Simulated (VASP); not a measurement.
# BiN (P4/nmm) in VASP: further runs

BiN is run at these levels: PBE, PBEsol; tasks: single point.

Program: VASP 6.6.1. These are calculated values, not measurements. Logs are shortened: lines on timing, memory, paths and dates and some standing lists are left out, and cuts for length are marked.

## 1. The cell of the first run

Symmetry: P4/nmm, No. 129, tetragonal system. Conventional cell: a = 4.049 Å, b = 4.049 Å, c = 5.215 Å, α = 90.00°, β = 90.00°, γ = 90.00°. Bi (site symmetry 4mm) has 4 N at 2.31 Å within 3.1 Å. N (site symmetry -4m2) has 4 Bi at 2.31 Å and 4 N at 2.86 Å within 3.1 Å.

## 2. Single point, PBE (21.37 Å³/atom)

Contents of INCAR:

```
SYSTEM = BiN
  ALGO = Normal
  EDIFF = 1E-7
  ENCUT = 520
  GGA = PE
  ISIF = 2
  ISMEAR = 0
  LASPH = .TRUE.
  LCHARG = .TRUE.
  LELF = .TRUE.
  LREAL = .FALSE.
  LVHAR = .TRUE.
  LWAVE = .FALSE.
  NBANDS = 28
  NELM = 60
  PREC = Accurate
  SIGMA = 0.05
```

Contents of KPOINTS:

```
k-points
0
G
  8 8 6
  0 0 0
```

Contents of POSCAR:

```
BiN
1.0
    4.0486947722      0.0000000000      0.0000000000
    0.0000000000      4.0486947722      0.0000000000
    0.0000000000      0.0000000000      5.2149398559
Bi N
2 2
Direct
    0.5000000000      0.0000000000      0.2124935768
    0.0000000000      0.5000000000      0.7875064232
    0.0000000000      0.0000000000      0.0000000000
    0.5000000000      0.5000000000      0.0000000000
```

Potentials or basis: VASP PAW PBE potentials, release 64 (Bi_d, N).

On the command line:

```console
$ cat potpaw_PBE.64/Bi_d/POTCAR potpaw_PBE.64/N/POTCAR > POTCAR
$ mpirun -np 1 vasp_std > vasp.out
```

OUTCAR:

```text
SYSTEM = BiN
   EDIFF = 1E-7
   ENCUT = 520
   GGA = PE
   ISIF = 2
   ISMEAR = 0
   LASPH = .TRUE.
   LREAL = .FALSE.
   NELM = 60
   PREC = Accurate

 ion  position               nearest neighbor table
   1  0.500  0.000  0.212-   3 2.31   4 2.31   4 2.31   3 2.31   2 3.62   2 3.62   2 3.62   2 3.62

   2  0.000  0.500  0.788-   3 2.31   4 2.31   3 2.31   4 2.31   1 3.62   1 3.62   1 3.62   1 3.62

   3  0.000  0.000  0.000-   1 2.31   2 2.31   2 2.31   1 2.31
   4  0.500  0.500  0.000-   1 2.31   2 2.31   1 2.31   2 2.31

  LATTYP: Found a simple tetragonal cell.
 ALAT       =     4.0486947722
 C/A-ratio  =     1.2880545829

  Lattice vectors:

 A1 = (   4.0486947722,   0.0000000000,   0.0000000000)
 A2 = (   0.0000000000,   4.0486947722,   0.0000000000)
 A3 = (   0.0000000000,   0.0000000000,   5.2149398559)

Analysis of symmetry for initial positions (statically):
=====================================================================
 Subroutine PRICEL returns:
 Original cell was already a primitive cell.

 Routine SETGRP: Setting up the symmetry group for a
 simple tetragonal supercell.

 Subroutine GETGRP returns: Found 16 space group operations
 (whereof  8 operations were pure point group operations)
 out of a pool of 16 trial point group operations.

The static configuration has the point symmetry D_2d.
 The point group associated with its full space group is D_4h.

Analysis of symmetry for dynamics (positions and initial velocities):
=====================================================================
 Subroutine PRICEL returns:
 Original cell was already a primitive cell.

 Routine SETGRP: Setting up the symmetry group for a
 simple tetragonal supercell.

 Subroutine GETGRP returns: Found 16 space group operations
 (whereof  8 operations were pure point group operations)
 out of a pool of 16 trial point group operations.

The dynamic configuration has the point symmetry D_2d.
 The point group associated with its full space group is D_4h.

 Subroutine INISYM returns: Found 16 space group operations
 (whereof  8 operations are pure point group operations),
 and found     1 'primitive' translations

----------------------------------------------------------------------------------------

                                     Primitive cell

  volume of cell :      85.4829

  direct lattice vectors                    reciprocal lattice vectors
     4.048694772  0.000000000  0.000000000     0.246993181  0.000000000  0.000000000
     0.000000000  4.048694772  0.000000000     0.000000000  0.246993181  0.000000000
     0.000000000  0.000000000  5.214939856     0.000000000  0.000000000  0.191756766

  length of vectors
     4.048694772  4.048694772  5.214939856     0.246993181  0.246993181  0.191756766

  position of ions in fractional coordinates (direct lattice)
     0.500000000  0.000000000  0.212493577
     0.000000000  0.500000000  0.787506423
     0.000000000  0.000000000  0.000000000
     0.500000000  0.500000000  0.000000000

  ion indices of the primitive-cell ions
   primitive index   ion index
                 1           1
                 2           2
                 3           3
                 4           4

----------------------------------------------------------------------------------------

 KPOINTS: k-points

Automatic generation of k-mesh.
 Grid dimensions read from file:
 generate k-points for:    8    8    6

 Generating k-lattice:

  Cartesian coordinates                     Fractional coordinates (reciprocal lattice)
     0.030874148  0.000000000  0.000000000     0.125000000  0.000000000  0.000000000
     0.000000000  0.030874148  0.000000000     0.000000000  0.125000000  0.000000000
     0.000000000  0.000000000  0.031959461     0.000000000  0.000000000  0.166666667

  Length of vectors
     0.030874148  0.030874148  0.031959461

  Shift w.r.t. Gamma in fractional coordinates (k-lattice)
     0.000000000  0.000000000  0.000000000

 Subroutine IBZKPT returns following result:
 ===========================================

 Found     60 irreducible k-points:

 Following reciprocal coordinates:
            Coordinates               Weight
  0.000000  0.000000  0.000000      1.000000
  0.125000  0.000000  0.000000      4.000000
  0.250000  0.000000  0.000000      4.000000
  0.375000  0.000000  0.000000      4.000000
  0.500000  0.000000  0.000000      2.000000
  0.125000  0.125000  0.000000      4.000000
[... 16 lines left out ...]
  0.375000  0.125000  0.166667     16.000000
  0.500000  0.125000  0.166667      8.000000
 [... further k-points ...]
   k-points           NKPTS =     60   k-points in BZ     NKDIM =     60   number of bands    NBANDS=     28
   number of dos      NEDOS =    301   number of ions     NIONS =      4
   total plane-waves  NPLWV =  36000
   dimension x,y,z NGX =    30 NGY =   30 NGZ =   40
   dimension x,y,z NGXF=    60 NGYF=   60 NGZF=   80
   ions per type =               2   2
   NGX,Y,Z   is equivalent  to a cutoff of  12.32, 12.32, 12.75 a.u.
   NGXF,Y,Z  is equivalent  to a cutoff of  24.64, 24.64, 25.50 a.u.
 SYSTEM =  BiN
   PREC   = accura    normal or accurate (medium, high low for compatibility)
   ISTART =      0    job   : 0-new  1-cont  2-samecut
   ICHARG =      2    charge: 1-file 2-atom 10-const
   ISPIN  =      1    spin polarized calculation?
   LNONCOLLINEAR =      F non collinear calculations
   LSORBIT =      F    spin-orbit coupling
   LASPH  =      T    aspherical Exc in radial PAW
   ENCUT  =  520.0 eV  38.22 Ry    6.18 a.u.   7.53  7.53  9.70*2*pi/ulx,y,z
   NELM   =     60;   NELMIN=  2; NELMDL= -5     # of ELM steps
   EDIFF  = 0.1E-06   stopping-criterion for ELM
   LREAL  =      F    real-space projection
   EDIFFG = 0.1E-05   stopping-criterion for IOM
   NSW    =      0    number of steps for IOM
   IBRION =     -1    ionic relax: 0-MD 1-quasi-New 2-CG
   NFREE  =      0    steps in history (QN), initial steepest desc. (CG)
   ISIF   =      2    stress and relaxation
   ISYM   =      2    0-nonsym 1-usesym 2-fastsym
   POTIM  = 0.5000    time-step for ionic-motion
   TEBEG  =    0.0;   TEEND  =   0.0 temperature during run
   PSTRESS=    0.0 pullay stress
   NELECT =      40.0000    total number of electrons
   NUPDOWN=      -1.0000    fix difference up-down
   EMIN   =  10.00;   EMAX   =-10.00  energy-range for DOS
   EFERMI =   0.00;   METHOD = LEGACY
   ISMEAR =     0;   SIGMA  =   0.05  broadening in eV -4-tet -1-fermi 0-gaus
   EFERMI_NEDOS =   21; number of points for ismear=-14 and -15
   IALGO  =     38    algorithm
   IMIX   =      4    mixing-type and parameters
     AMIX     =   0.40;   BMIX     =  1.00
     AMIX_MAG =   1.60;   BMIX_MAG =  1.00
  volume/ion in A,a.u.               =      21.37       144.22
  Fermi-wavevector in a.u.,A,eV,Ry     =   1.270969  2.401784 21.978345  1.615363
  Thomas-Fermi vector in A             =   2.403928
   LORBIT       =      0    0 simple, 1 ext, 2 COOP (PROOUT), +10 PAW based schemes
   GGA     = PE    functional components
   LHFCALC =     F    Hartree Fock is set to
   AEXX    =    0.0000 exact exchange contribution
   IVDW    =     0    specifies the selected vdW correction
   LEPSILON=     F    determine dielectric tensor
   LRPA    =     F    only Hartree local field effects (RPA)
 non-spin polarized calculation
 Gauss-broadening in eV      SIGMA  =   0.05
  energy-cutoff  :      520.00
  volume of cell :       85.48
 maximum number of plane-waves:      2331
   NGX = 15   NGY = 15   NGZ = 19

 number of electron      40.0000008 magnetization

 Free energy of the ion-electron system (eV)
  ---------------------------------------------------
  ext. energy  EPLUGINS =         0.00000000
  ---------------------------------------------------
  free energy    TOTEN  =       -21.96798154 eV

  energy without entropy =      -21.96679580  energy(sigma->0) =      -21.96738867

 E-fermi :   5.9487     XC(G=0):  -9.6648

 val. band max:        5.9459952060   @ k =   0.1250   0.0000   0.5000
 cond. band min:       6.0392151525   @ k =   0.1250   0.0000   0.3333
 fundamental gap:      0.0932199464
 Fermi energy:         5.9486656787

 k-point     1 :       0.0000    0.0000    0.0000
  band No.  band energies     occupation
      1     -16.8290      2.00000
      2     -16.7343      2.00000
      3     -16.7343      2.00000
      4     -16.7042      2.00000
      5     -16.6700      2.00000
      6     -16.6689      2.00000
[... 20 lines left out ...]
     27      13.0930      0.00000
     28      13.1044      0.00000

 k-point     2 :       0.1250    0.0000    0.0000
  band No.  band energies     occupation
      1     -16.8238      2.00000
      2     -16.7325      2.00000
      3     -16.7273      2.00000
      4     -16.7001      2.00000
      5     -16.6743      2.00000
      6     -16.6719      2.00000
[... 20 lines left out ...]
     27      13.1237      0.00000
     28      14.0112      0.00000

 k-point     3 :       0.2500    0.0000    0.0000
  band No.  band energies     occupation
      1     -16.8108      2.00000
      2     -16.7273      2.00000
      3     -16.7085      2.00000
      4     -16.6951      2.00000
      5     -16.6875      2.00000
      6     -16.6859      2.00000
[... 20 lines left out ...]
     27      13.2418      0.00000
     28      15.4233      0.00000

 k-point     4 :       0.3750    0.0000    0.0000
  band No.  band energies     occupation
      1     -16.7916      2.00000
      2     -16.7302      2.00000
      3     -16.7196      2.00000
      4     -16.6986      2.00000
      5     -16.6884      2.00000
      6     -16.6658      2.00000
[... 578 lines left out ...]
     27      13.5049      0.00000
     28      15.0480      0.00000

 k-point    23 :       0.3750    0.1250    0.1667
  band No.  band energies     occupation
      1     -16.7964      2.00000
      2     -16.7465      2.00000
      3     -16.7110      2.00000
      4     -16.6891      2.00000
      5     -16.6840      2.00000
      6     -16.6635      2.00000
[... 20 lines left out ...]
     27      13.5138      0.00000
     28      14.3457      0.00000

 k-point    24 :       0.5000    0.1250    0.1667
  band No.  band energies     occupation
      1     -16.7751      2.00000
      2     -16.7751      2.00000
      3     -16.7009      2.00000
      4     -16.7009      2.00000
      5     -16.6716      2.00000
      6     -16.6716      2.00000
[... 20 lines left out ...]
     27      13.7634      0.00000
     28      13.7634      0.00000

 [... further k-points ...]
[... 5 lines left out ...]
  --------------------------------------------------------------------------------------
  -------------------------------------------------------------------------------------
  Total        0.2171998      0.2171998      0.1640921      0.0000000      0.0000000      0.0000000
  in kB        4.0709023      4.0709023      3.0755217      0.0000000      0.0000000      0.0000000
  external PRESSURE =       3.7391088 kB  Pullay stress =       0.0000000 kB

 VOLUME and BASIS-vectors are now :
 -----------------------------------------------------------------------------
  energy-cutoff  :      520.00
  volume of cell :       85.48
      direct lattice vectors                 reciprocal lattice vectors
     4.048694772  0.000000000  0.000000000     0.246993181  0.000000000  0.000000000
     0.000000000  4.048694772  0.000000000     0.000000000  0.246993181  0.000000000
     0.000000000  0.000000000  5.214939856     0.000000000  0.000000000  0.191756766

 POSITION                                       TOTAL-FORCE (eV/Angst)
 -----------------------------------------------------------------------------------
      2.02435      0.00000      1.10814        -0.000000     -0.000000      0.039325
      0.00000      2.02435      4.10680         0.000000      0.000000     -0.039325
      0.00000      0.00000      0.00000         0.000000     -0.000000      0.000000
      2.02435      2.02435      0.00000         0.000000      0.000000      0.000000
 -----------------------------------------------------------------------------------
    total drift:                                0.000000      0.000000      0.000000

  FREE ENERGIE OF THE ION-ELECTRON SYSTEM (eV)
  ---------------------------------------------------
  free  energy   TOTEN  =       -21.9679815369 eV

  energy  without entropy=      -21.9667958013  energy(sigma->0) =      -21.96738867
```

Run time: 2 min. Hardware: 1 thread of Intel Xeon Platinum 8488C (Sapphire Rapids), shared host; peak memory 0.25 GiB.

What came out:

```yaml
Free_energy: -21.9680 eV
Pressure: 0.4 GPa
Largest_force: 0.039 eV/Å
Band_gap_on_the_k_mesh: zero (bands 20 and 21 overlap by 0.32 eV)
```

Forces in eV/Å, atoms in the order of the input:
```
Bi   0.000  0.000  0.039
Bi   0.000  0.000 -0.039
N    0.000  0.000  0.000
N    0.000  0.000  0.000
```

Caveat: spin-orbit coupling is left out, which moves the levels of the heavy elements; this functional lacks dispersion, which binds layers or chains, so the pressure and a relaxed spacing across them are unreliable.

(Continued in part 2 of 3.)

The gap in the log of VASP goes by the Fermi energy; the results here count the filled bands.